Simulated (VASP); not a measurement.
# BP2 (C2/m) in VASP: single point with PBE

Aim: the single point of BP2 with PBE.

All numbers are computed with VASP 6.6.1; they aren't measurements. Logs are shortened: lines on timing, memory, paths and dates and some standing lists are left out, and cuts for length are marked.

## (1) The cell of the first run

The structure is monoclinic, space group C2/m (No. 12). Conventional cell: a = 5.123 Å, b = 2.960 Å, c = 9.193 Å, α = 90.00°, β = 95.00°, γ = 90.00°. Within 2.8 Å of B (site symmetry 2/m) lie 6 P at 2.08 to 2.09 Å. Within 2.8 Å of P (site symmetry m) lie 3 B at 2.08 to 2.09 Å.

The cell was generated, and may not be a known phase.

## (2) Single point, PBE

Input file INCAR:

```
PREC = Accurate ; ENCUT = 500
EDIFF = 1E-6 ; ISMEAR = 0
SIGMA = 0.2 ; LREAL = False
LASPH = True ; NELM = 120
ALGO = Normal ; ISIF = 2
LWAVE = False ; LCHARG = False
GGA = PE ; NBANDS = 14
GGA_COMPAT = False
```

Input file KPOINTS:

```
Automatic mesh
0
Gamma
  8 8 2
```

Input file POSCAR:

```
BP2
1.0
    2.5616935970     -1.4802373762     -0.0002304690
    2.5616935970      1.4802373762     -0.0002304690
   -0.8005429147      0.0000000000      9.1579529674
B P
1 2
Direct
    0.0000000000      0.0000000000      0.0000000000
    0.6868827000      0.6868827000      0.1304608563
    0.3131173000      0.3131173000      0.8695391437
```

Potentials or basis: VASP PAW PBE potentials, release 64 (B, P).

Run with:

```
$ cat potpaw_PBE.64/B/POTCAR potpaw_PBE.64/P/POTCAR > POTCAR
$ mpirun -np 1 vasp_std > vasp.out
```

OUTCAR:

```text
PREC = Accurate
   ENCUT = 500
   EDIFF = 1E-6
   ISMEAR = 0
   LREAL = False
   LASPH = True
   NELM = 120
   ISIF = 2
   GGA = PE

 ion  position               nearest neighbor table
   1  0.000  0.000  0.000-   2 2.08   2 2.08   3 2.08   3 2.08   2 2.09   3 2.09
   2  0.687  0.687  0.130-   1 2.08   1 2.08   1 2.09   3 2.94   3 2.94   3 2.94
   3  0.313  0.313  0.870-   1 2.08   1 2.08   1 2.09   2 2.94   2 2.94   2 2.94

  LATTYP: Found a base centered monoclinic cell.
 ALAT       =     5.1233872147
 B/A-ratio  =     0.5778354492
 C/A-ratio  =     1.7942965743
 COS(beta)  =    -0.0871725908

  Lattice vectors:

 A1 = (   2.5616935970,  -1.4802373762,  -0.0002304690)
 A2 = (   2.5616935970,   1.4802373762,  -0.0002304690)
 A3 = (  -0.8005429147,   0.0000000000,   9.1579529674)

Analysis of symmetry for initial positions (statically):
=====================================================================
 Subroutine PRICEL returns:
 Original cell was already a primitive cell.

 Routine SETGRP: Setting up the symmetry group for a
 base centered monoclinic supercell.

 Subroutine GETGRP returns: Found  4 space group operations
 (whereof  4 operations were pure point group operations)
 out of a pool of  4 trial point group operations.

The static configuration has the point symmetry C_2h.

Analysis of symmetry for dynamics (positions and initial velocities):
=====================================================================
 Subroutine PRICEL returns:
 Original cell was already a primitive cell.

 Routine SETGRP: Setting up the symmetry group for a
 base centered monoclinic supercell.

 Subroutine GETGRP returns: Found  4 space group operations
 (whereof  4 operations were pure point group operations)
 out of a pool of  4 trial point group operations.

The dynamic configuration has the point symmetry C_2h.

 Subroutine INISYM returns: Found  4 space group operations
 (whereof  4 operations are pure point group operations),
 and found     1 'primitive' translations

----------------------------------------------------------------------------------------

                                     Primitive cell

  volume of cell :      69.4518

  direct lattice vectors                    reciprocal lattice vectors
     2.561693597 -1.480237376 -0.000230469     0.195184909 -0.337783661  0.017062099
     2.561693597  1.480237376 -0.000230469     0.195184909  0.337783661  0.017062099
    -0.800542915  0.000000000  9.157952967     0.000009824  0.000000000  0.109195567

  length of vectors
     2.958610625  2.958610625  9.192876128     0.390494642  0.390494642  0.109195567

  position of ions in fractional coordinates (direct lattice)
     0.000000000  0.000000000  0.000000000
     0.686882700  0.686882700  0.130460856
     0.313117300  0.313117300  0.869539144
[... 96 lines left out ...]
   IMIX   =      4    mixing-type and parameters
     AMIX     =   0.40;   BMIX     =  1.00
     AMIX_MAG =   1.60;   BMIX_MAG =  1.00
  volume/ion in A,a.u.               =      23.15       156.23
  Fermi-wavevector in a.u.,A,eV,Ry     =   0.936472  1.769675 11.932033  0.876980
  Thomas-Fermi vector in A             =   2.063485
   LORBIT       =      0    0 simple, 1 ext, 2 COOP (PROOUT), +10 PAW based schemes
   GGA     = PE    functional components
   LHFCALC =     F    Hartree Fock is set to
   AEXX    =    0.0000 exact exchange contribution
   IVDW    =     0    specifies the selected vdW correction
   LEPSILON=     F    determine dielectric tensor
   LRPA    =     F    only Hartree local field effects (RPA)
 non-spin polarized calculation
 Gauss-broadening in eV      SIGMA  =   0.20
  energy-cutoff  :      500.00
  volume of cell :       69.45
 maximum number of plane-waves:      1794
 NGX is ok and might be reduce to    24
   NGX = 11   NGY = 11   NGZ = 33

 number of electron      13.0000000 magnetization

 Free energy of the ion-electron system (eV)
  ---------------------------------------------------
  ext. energy  EPLUGINS =         0.00000000
  ---------------------------------------------------
  free energy    TOTEN  =       -15.46531670 eV

  energy without entropy =      -15.41108090  energy(sigma->0) =      -15.43819880

 E-fermi :   2.2160     XC(G=0):  -7.3319

 val. band max:        2.2104244224   @ k =   0.3750   0.2500   0.5000
 cond. band min:       2.2187842103   @ k =  -0.2500   0.1250   0.5000
 fundamental gap:      0.0083597879
 Fermi energy:         2.2159671022

 k-point     1 :       0.0000    0.0000    0.0000
  band No.  band energies     occupation
      1     -13.8232      2.00000
      2     -10.0535      2.00000
      3      -3.5149      2.00000
      4       0.8870      2.00000
      5       2.6873      0.00086
      6       2.7069      0.00052
      7       4.9477      0.00000
      8       4.9550      0.00000
      9       6.1285      0.00000
     10       8.5661      0.00000
     11       8.5680      0.00000
     12       9.4896      0.00000
     13      10.0001      0.00000
     14      10.3366      0.00000
[... 377 lines left out ...]
      1     -12.5869      2.00000
      2      -8.8441      2.00000
      3      -2.6365      2.00000
      4      -2.4230      2.00000
      5       0.4654      2.00000
      6       0.8140      2.00000
      7       2.1059      1.56359
      8       5.0156      0.00000
      9       5.6483      0.00000
     10       7.6388      0.00000
     11       9.0236      0.00000
     12       9.4893      0.00000
     13       9.5777      0.00000
     14       9.8098      0.00000

 [... further k-points ...]

------------------------ aborting loop because EDIFF is reached ----------------------------------------

  FORCE on cell =-STRESS in cart. coord.  units (eV):
  Direction    XX          YY          ZZ          XY          YZ          ZX
  --------------------------------------------------------------------------------------
  -------------------------------------------------------------------------------------
  Total        0.1402689      0.1288588     -0.1800523      0.0000000      0.0000000     -0.0063739
  in kB        3.2358507      2.9726320     -4.1536094      0.0000000      0.0000000     -0.1470386
  external PRESSURE =       0.6849577 kB  Pullay stress =       0.0000000 kB

 VOLUME and BASIS-vectors are now :
 -----------------------------------------------------------------------------
  energy-cutoff  :      500.00
  volume of cell :       69.45
      direct lattice vectors                 reciprocal lattice vectors
     2.561693597 -1.480237376 -0.000230469     0.195184909 -0.337783661  0.017062099
     2.561693597  1.480237376 -0.000230469     0.195184909  0.337783661  0.017062099
    -0.800542915  0.000000000  9.157952967     0.000009824  0.000000000  0.109195567

 POSITION                                       TOTAL-FORCE (eV/Angst)
 -----------------------------------------------------------------------------------
      0.00000      0.00000      0.00000        -0.000000      0.000000      0.000000
      3.41473      0.00000      1.19444        -0.002752      0.000000     -0.065838
      0.90812      0.00000      7.96305         0.002752      0.000000      0.065838
 -----------------------------------------------------------------------------------
    total drift:                                0.000000      0.000000      0.000000

  FREE ENERGIE OF THE ION-ELECTRON SYSTEM (eV)
  ---------------------------------------------------
  free  energy   TOTEN  =       -15.4653167045 eV

  energy  without entropy=      -15.4110809033  energy(sigma->0) =      -15.43819880
```

Wall time 52 s (1 thread of Intel Xeon 8481C, shared host); peak memory 0.2 GiB.

What came out:

```yaml
Free_energy: -15.4653 eV
Pressure: 0.1 GPa
Largest_force: 0.066 eV/Å
Band_gap_on_the_k_mesh: zero (an odd number of electrons rules out a gap without spin polarisation)
```

Forces on the atoms (eV/Å):
```
B    0.000  0.000  0.000
P   -0.003  0.000 -0.066
P    0.003  0.000  0.066
```

Stress tensor (GPa, compression positive):
```
 0.32  0.00 -0.01
 0.00  0.30  0.00
-0.01  0.00 -0.42
```

Levels at points of the mesh, in eV from the Fermi level:
```csv
k point,band 5,band 6,band 7,band 8,band 9,band 10
"(0.00, 0.00, 0.00)",0.47,0.49,2.73,2.74,3.91,6.35
"(0.50, 0.00, 0.00)",-2.88,-2.16,-0.04,1.83,1.98,4.07
"(0.50, 0.50, 0.00)",-2.90,-2.15,-0.04,1.81,1.96,4.07
"(0.00, 0.00, 0.50)",0.47,0.49,2.73,2.74,4.74,6.04
"(0.50, 0.00, 0.50)",-2.88,-2.15,-0.03,1.82,1.98,4.05
"(0.50, 0.50, 0.50)",-2.90,-2.14,-0.04,1.81,1.96,4.04
```

Caveat: an odd number of electrons without spin polarisation forces a metal; a magnetic or distorted state may lie lower.
